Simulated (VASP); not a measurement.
Runs of VASP 6.6.1 on CaF2. The structure is that of space group Fm-3m (No. 225), or close to it. The cells are those of the table. 

| cell | gap on the mesh (eV) | pressure (GPa) |
| --- | --- | --- |
| a = 3.930 Å, angles 60.0°, 3 atoms | 6.98 | (a) |
| a = 3.828 Å, angles 60.0°, 3 atoms | 7.44 | (b) |
| a = 3.963 Å, angles 60.0°, 3 atoms | 6.84 | (c) |
| a = 3.756 Å, angles 60.0°, 3 atoms | 7.79 | 11.3 |
| a = 3.896 Å, angles 60.0°, 3 atoms | 7.13 | 0.2 |

Alike in all rows: task single point; level PBE; potentials or basis VASP PAW PBE potentials, release 64 (Ca_sv, F); no spin polarisation; k mesh 8 × 8 × 8; cutoff (eV) 600; smearing fermi-dirac 0.02 eV.

**Question.** Fill in the values left out.

**Answer.** (a) -1.7; (b) 5.0; (c) -3.4.

Caveats: the cell stands under pressure (at least some runs); the cell stands under tension (at least some runs).

A k mesh can miss the band edges.

Run times: 5 timed runs behind this (PBE single point; inputs of 3 atoms) took 23 to 38 s of wall time each (median 30 s), on one MPI rank of Intel Xeon Platinum 8375C (Ice Lake). Launch command: `mpirun -np 1 vasp_std > vasp.out`. The hosts were shared, so the times are rough.
